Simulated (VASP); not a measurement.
# Sn3O (P6_322) in VASP: a series of runs, part 2 of 2

VASP 6.6.1.

**4. Single point, PBE**

This run uses another cell than the first one, of 22.95 Å³/atom.

Contents of INCAR:

```
  PREC = Accurate
  ENCUT = 520
  EDIFF = 1E-6
  ISMEAR = 0
  SIGMA = 0.1
  LREAL = F
  LASPH = T
  NELM = 100
  ALGO = Normal
  ISIF = 2
  LWAVE = F
  LCHARG = F
  GGA = PE
  NBANDS = 58
```

Contents of KPOINTS:

```
regular mesh
0
Gamma
  6 6 6
```

Contents of POSCAR:

```
Sn3O
1.0
    6.0537388959      0.0000000000      0.0000000000
   -3.0268694480      5.2426916718      0.0000000000
    0.0000000000      0.0000000000      5.7848447879
Sn O
6 2
Direct
    0.3339176445      0.0000000000      0.0000000000
    0.3339176445      0.3339176445      0.5000000000
    0.0000000000      0.3339176445      0.0000000000
    0.6660823555      0.0000000000      0.5000000000
    0.6660823555      0.6660823555      0.0000000000
    0.0000000000      0.6660823555      0.5000000000
    0.3333333333      0.6666666667      0.2500000000
    0.6666666667      0.3333333333      0.7500000000
```

Potentials or basis: VASP PAW PBE potentials, release 64 (Sn_d, O).

Launch:

```sh
$ cat potpaw_PBE.64/Sn_d/POTCAR potpaw_PBE.64/O/POTCAR > POTCAR
$ mpirun -np 1 vasp_std > vasp.out
```

OUTCAR:

```text
PREC = Accurate
   ENCUT = 520
   EDIFF = 1E-6
   ISMEAR = 0
   LREAL = F
   LASPH = T
   NELM = 100
   ISIF = 2
   GGA = PE

 ion  position               nearest neighbor table
   1  0.334  0.000  0.000-   7 2.48   8 2.48   3 3.49   5 3.49   3 3.49   5 3.49   5 3.50   3 3.50
                             4 3.52   4 3.52   6 3.53   6 3.53   2 3.53   2 3.53
   2  0.334  0.334  0.500-   8 2.48   7 2.48   6 3.49   6 3.49   4 3.49   4 3.49   4 3.50   6 3.50
                             5 3.52   5 3.52   3 3.53   3 3.53   1 3.53   1 3.53
   3  0.000  0.334  0.000-   8 2.48   7 2.48   5 3.49   1 3.49   5 3.49   1 3.49   1 3.50   5 3.50
                             6 3.52   6 3.52   2 3.53   2 3.53   4 3.53   4 3.53
   4  0.666  0.000  0.500-   8 2.48   7 2.48   6 3.49   2 3.49   6 3.49   2 3.49   2 3.50   6 3.50
                             1 3.52   1 3.52   3 3.53   3 3.53   5 3.53   5 3.53
   5  0.666  0.666  0.000-   7 2.48   8 2.48   3 3.49   3 3.49   1 3.49   1 3.49   1 3.50   3 3.50
                             2 3.52   2 3.52   6 3.53   6 3.53   4 3.53   4 3.53
   6  0.000  0.666  0.500-   7 2.48   8 2.48   2 3.49   4 3.49   2 3.49   4 3.49   4 3.50   2 3.50
                             3 3.52   3 3.52   5 3.53   5 3.53   1 3.53   1 3.53
   7  0.333  0.667  0.250-   6 2.48   1 2.48   3 2.48   4 2.48   5 2.48   2 2.48
   8  0.667  0.333  0.750-   3 2.48   4 2.48   6 2.48   1 2.48   2 2.48   5 2.48

  LATTYP: Found a hexagonal cell.
 ALAT       =     6.0537388959
 C/A-ratio  =     0.9555821431

  Lattice vectors:

 A1 = (   6.0537388959,   0.0000000000,   0.0000000000)
 A2 = (  -3.0268694480,   5.2426916718,   0.0000000000)
 A3 = (   0.0000000000,   0.0000000000,   5.7848447879)

Analysis of symmetry for initial positions (statically):
=====================================================================
 Subroutine PRICEL returns:
 Original cell was already a primitive cell.

 Routine SETGRP: Setting up the symmetry group for a
 hexagonal supercell.

 Subroutine GETGRP returns: Found 12 space group operations
 (whereof  6 operations were pure point group operations)
 out of a pool of 24 trial point group operations.

The static configuration has the point symmetry D_3 .
 The point group associated with its full space group is D_6 .

Analysis of symmetry for dynamics (positions and initial velocities):
=====================================================================
 Subroutine PRICEL returns:
 Original cell was already a primitive cell.

 Routine SETGRP: Setting up the symmetry group for a
 hexagonal supercell.

 Subroutine GETGRP returns: Found 12 space group operations
 (whereof  6 operations were pure point group operations)
 out of a pool of 24 trial point group operations.

The dynamic configuration has the point symmetry D_3 .
 The point group associated with its full space group is D_6 .

 Subroutine INISYM returns: Found 12 space group operations
 (whereof  6 operations are pure point group operations),
 and found     1 'primitive' translations

----------------------------------------------------------------------------------------

                                     Primitive cell

  volume of cell :     183.5987

  direct lattice vectors                    reciprocal lattice vectors
     6.053738896  0.000000000  0.000000000     0.165187171  0.095370857  0.000000000
    -3.026869448  5.242691672  0.000000000     0.000000000  0.190741715  0.000000000
     0.000000000  0.000000000  5.784844788     0.000000000  0.000000000  0.172865485

[... 57 lines left out ...]
  0.333333  0.166667  0.000000     12.000000
[... 16 lines left out ...]
  0.166667 -0.000000  0.500000      6.000000
  0.333333  0.000000  0.500000      6.000000
 [... further k-points ...]
   k-points           NKPTS =     28   k-points in BZ     NKDIM =     28   number of bands    NBANDS=     58
   number of dos      NEDOS =    301   number of ions     NIONS =      8
   total plane-waves  NPLWV = 110592
   dimension x,y,z NGX =    48 NGY =   48 NGZ =   48
   dimension x,y,z NGXF=    96 NGYF=   96 NGZF=   96
   ions per type =               6   2
   NGX,Y,Z   is equivalent  to a cutoff of  13.18, 13.18, 13.79 a.u.
   NGXF,Y,Z  is equivalent  to a cutoff of  26.36, 26.36, 27.59 a.u.
 SYSTEM =  unknown system
   PREC   = accura    normal or accurate (medium, high low for compatibility)
   ISTART =      0    job   : 0-new  1-cont  2-samecut
   ICHARG =      2    charge: 1-file 2-atom 10-const
   ISPIN  =      1    spin polarized calculation?
   LNONCOLLINEAR =      F non collinear calculations
   LSORBIT =      F    spin-orbit coupling
   LASPH  =      T    aspherical Exc in radial PAW
   ENCUT  =  520.0 eV  38.22 Ry    6.18 a.u.  11.26 11.26 10.76*2*pi/ulx,y,z
   NELM   =    100;   NELMIN=  2; NELMDL= -5     # of ELM steps
   EDIFF  = 0.1E-05   stopping-criterion for ELM
   LREAL  =      F    real-space projection
   EDIFFG = 0.1E-04   stopping-criterion for IOM
   NSW    =      0    number of steps for IOM
   IBRION =     -1    ionic relax: 0-MD 1-quasi-New 2-CG
   NFREE  =      0    steps in history (QN), initial steepest desc. (CG)
   ISIF   =      2    stress and relaxation
   ISYM   =      2    0-nonsym 1-usesym 2-fastsym
   POTIM  = 0.5000    time-step for ionic-motion
   TEBEG  =    0.0;   TEEND  =   0.0 temperature during run
   PSTRESS=    0.0 pullay stress
   NELECT =      96.0000    total number of electrons
   NUPDOWN=      -1.0000    fix difference up-down
   EMIN   =  10.00;   EMAX   =-10.00  energy-range for DOS
   EFERMI =   0.00;   METHOD = LEGACY
   ISMEAR =     0;   SIGMA  =   0.10  broadening in eV -4-tet -1-fermi 0-gaus
   EFERMI_NEDOS =   21; number of points for ismear=-14 and -15
   IALGO  =     38    algorithm
   IMIX   =      4    mixing-type and parameters
     AMIX     =   0.40;   BMIX     =  1.00
     AMIX_MAG =   1.60;   BMIX_MAG =  1.00
  volume/ion in A,a.u.               =      22.95       154.87
  Fermi-wavevector in a.u.,A,eV,Ry     =   1.318890  2.492341 23.666948  1.739472
  Thomas-Fermi vector in A             =   2.448828
   LORBIT       =      0    0 simple, 1 ext, 2 COOP (PROOUT), +10 PAW based schemes
   GGA     = PE    functional components
   LHFCALC =     F    Hartree Fock is set to
   AEXX    =    0.0000 exact exchange contribution
   IVDW    =     0    specifies the selected vdW correction
   LEPSILON=     F    determine dielectric tensor
   LRPA    =     F    only Hartree local field effects (RPA)
 non-spin polarized calculation
 Gauss-broadening in eV      SIGMA  =   0.10
  energy-cutoff  :      520.00
  volume of cell :      183.60
 maximum number of plane-waves:      4971
 NGX is ok and might be reduce to    48
   NGX = 23   NGY = 23   NGZ = 21

 number of electron      95.9999996 magnetization

 Free energy of the ion-electron system (eV)
  ---------------------------------------------------
  ext. energy  EPLUGINS =         0.00000000
  ---------------------------------------------------
  free energy    TOTEN  =       -34.88037214 eV

  energy without entropy =      -34.86385555  energy(sigma->0) =      -34.87211385

 E-fermi :   7.4934     XC(G=0): -10.2907

 val. band max:        7.4644707772   @ k =   0.3333   0.3333   0.1667
 cond. band min:       7.5345965754   @ k =   0.3333   0.3333   0.3333
 fundamental gap:      0.0701257982
 Fermi energy:         7.4934202601

 k-point     1 :       0.0000    0.0000    0.0000
  band No.  band energies     occupation
      1     -14.3100      2.00000
      2     -14.2560      2.00000
      3     -14.1615      2.00000
      4     -14.1615      2.00000
      5     -14.1529      2.00000
      6     -14.1482      2.00000
[... 1453 lines left out ...]
     57      11.4663      0.00000
     58      11.4663      0.00000

 [... further k-points ...]
[... 5 lines left out ...]
  --------------------------------------------------------------------------------------
  -------------------------------------------------------------------------------------
  Total       -0.0464005     -0.0464005     -0.0137051      0.0000000      0.0000000     -0.0000000
  in kB       -0.4049144     -0.4049144     -0.1195979      0.0000000      0.0000000     -0.0000000
  external PRESSURE =      -0.3098089 kB  Pullay stress =       0.0000000 kB

 VOLUME and BASIS-vectors are now :
 -----------------------------------------------------------------------------
  energy-cutoff  :      520.00
  volume of cell :      183.60
      direct lattice vectors                 reciprocal lattice vectors
     6.053738896  0.000000000  0.000000000     0.165187171  0.095370857  0.000000000
    -3.026869448  5.242691672  0.000000000     0.000000000  0.190741715  0.000000000
     0.000000000  0.000000000  5.784844788     0.000000000  0.000000000  0.172865485

 POSITION                                       TOTAL-FORCE (eV/Angst)
 -----------------------------------------------------------------------------------
      2.02145      0.00000      0.00000        -0.005840     -0.000000      0.000000
      1.01073      1.75063      2.89242        -0.002920     -0.005058     -0.000000
     -1.01073      1.75063      0.00000         0.002920     -0.005058      0.000000
      4.03229      0.00000      2.89242         0.005840     -0.000000     -0.000000
      2.01614      3.49206      0.00000         0.002920      0.005058     -0.000000
     -2.01614      3.49206      2.89242        -0.002920      0.005058      0.000000
     -0.00000      3.49513      1.44621         0.000000     -0.000000      0.000000
      3.02687      1.74756      4.33863         0.000000     -0.000000     -0.000000
 -----------------------------------------------------------------------------------
    total drift:                                0.000000     -0.000000      0.000000

  FREE ENERGIE OF THE ION-ELECTRON SYSTEM (eV)
  ---------------------------------------------------
  free  energy   TOTEN  =       -34.8803721433 eV

  energy  without entropy=      -34.8638555474  energy(sigma->0) =      -34.87211385
```

Wall time 3.4 min (1 thread of Intel Xeon 6975P-C (Granite Rapids), shared host); peak memory 0.44 GiB.

What came out:

- Free energy: -34.8804 eV
- Pressure: 0.0 GPa
- Largest force: 0.006 eV/Å
- Band gap on the k mesh: zero (bands 48 and 49 overlap by 0.80 eV)

Forces in eV/Å, atoms in the order of the input:
```
Sn  -0.006  0.000  0.000
Sn  -0.003 -0.005  0.000
Sn   0.003 -0.005  0.000
Sn   0.006  0.000  0.000
Sn   0.003  0.005  0.000
Sn  -0.003  0.005  0.000
O    0.000  0.000  0.000
O    0.000  0.000  0.000
```

Caveat: spin-orbit coupling is left out, which moves the levels of the heavy elements.

**5. Single point, PBE (23.35 Å³/atom)**

This run uses another cell than the first one, of 23.35 Å³/atom.

Contents of INCAR:

```
SYSTEM = Sn3O
ALGO = Normal ; EDIFF = 1E-6
ENCUT = 520 ; GGA = PE
ISIF = 2 ; ISMEAR = -1
LASPH = .TRUE. ; LCHARG = .TRUE.
LELF = .TRUE. ; LREAL = .FALSE.
LVHAR = .TRUE. ; LWAVE = .FALSE.
NBANDS = 58 ; NELM = 100
PREC = Accurate ; SIGMA = 0.15
```

Contents of KPOINTS:

```
k-points
0
G
  6 6 6
  0 0 0
```

Contents of POSCAR:

```
Sn3O
1.0
    5.9510379655      0.0000000000      0.0000000000
   -2.9755189827      5.1537500570      0.0000000000
    0.0000000000      0.0000000000      6.0893600174
Sn O
6 2
Direct
    0.3341420389      0.0000000000      0.0000000000
    0.3341420389      0.3341420389      0.5000000000
    0.0000000000      0.3341420389      0.0000000000
    0.6658579611      0.0000000000      0.5000000000
    0.6658579611      0.6658579611      0.0000000000
    0.0000000000      0.6658579611      0.5000000000
    0.3333333333      0.6666666667      0.2500000000
    0.6666666667      0.3333333333      0.7500000000
```

Launch:

```sh
$ cat potpaw_PBE.64/Sn_d/POTCAR potpaw_PBE.64/O/POTCAR > POTCAR
$ mpirun -np 1 vasp_std > vasp.out
```

It took 3.4 min on 1 thread of Intel Xeon 6975P-C (Granite Rapids), shared host; peak memory 0.44 GiB.

The run converged. Its results:

| Property | Result |
| --- | --- |
| Free energy | -35.0224 eV |
| Pressure | -1.0 GPa |
| Largest force | 0.006 eV/Å |
| Band gap on the k mesh | zero (bands 48 and 49 overlap by 1.08 eV) |

Forces in eV/Å, atoms in the order of the input:
```
Sn  -0.006  0.000  0.000
Sn  -0.003 -0.005  0.000
Sn   0.003 -0.005  0.000
Sn   0.006  0.000  0.000
Sn   0.003  0.005  0.000
Sn  -0.003  0.005  0.000
O    0.000  0.000  0.000
O    0.000  0.000  0.000
```

Levels at points of the mesh, in eV from the Fermi level:
```tsv
k point	band 45	band 46	band 47	band 48	band 49	band 50	band 51	band 52
(0.00, 0.00, 0.00)	-2.31	-2.06	-0.91	-0.91	-0.40	-0.40	-0.03	1.60
(0.50, 0.00, 0.00)	-1.98	-1.40	-1.06	-0.03	0.14	0.86	1.13	2.53
(0.00, 0.00, 0.50)	-0.96	-0.96	-0.84	-0.84	-0.51	-0.51	0.47	0.47
(0.50, 0.00, 0.50)	-1.75	-1.75	0.47	0.47	1.37	1.37	1.63	1.63
```

Caveat: spin-orbit coupling is left out, which moves the levels of the heavy elements.

**6. The runs side by side**

| cell | smearing | gap on the mesh (eV) | pressure (GPa) | largest force (eV/Å) |
| --- | --- | --- | --- | --- |
| a = 5.869, b = 5.869, c = 6.015 Å, angles 90.0, 90.0, 120.0°, 8 atoms, atomic positions A | fermi-dirac 0.15 eV | none | 1.1 | 0.01 |
| a = 5.911, b = 5.911, c = 6.052 Å, angles 90.0, 90.0, 120.0°, 8 atoms, atomic positions B | fermi-dirac 0.15 eV | none | 0.0 | 0.01 |
| a = 6.054, b = 6.054, c = 5.785 Å, angles 90.0, 90.0, 120.0°, 8 atoms, atomic positions C | gaussian 0.1 eV | none | 0.0 | 0.01 |
| a = 5.951, b = 5.951, c = 6.089 Å, angles 90.0, 90.0, 120.0°, 8 atoms, atomic positions D | fermi-dirac 0.15 eV | none | -1.0 | 0.01 |

Alike in all rows: task single point; level PBE; potentials or basis VASP PAW PBE potentials, release 64 (Sn_d, O); no spin polarisation; k mesh 6 × 6 × 6; cutoff (eV) 520.

Caveats: spin-orbit coupling is left out, which moves the levels of the heavy elements.

Total energies depend on the potentials used, so only differences within one code and one set of settings carry meaning.

The gap in the log of VASP goes by the Fermi energy; the results here count the filled bands.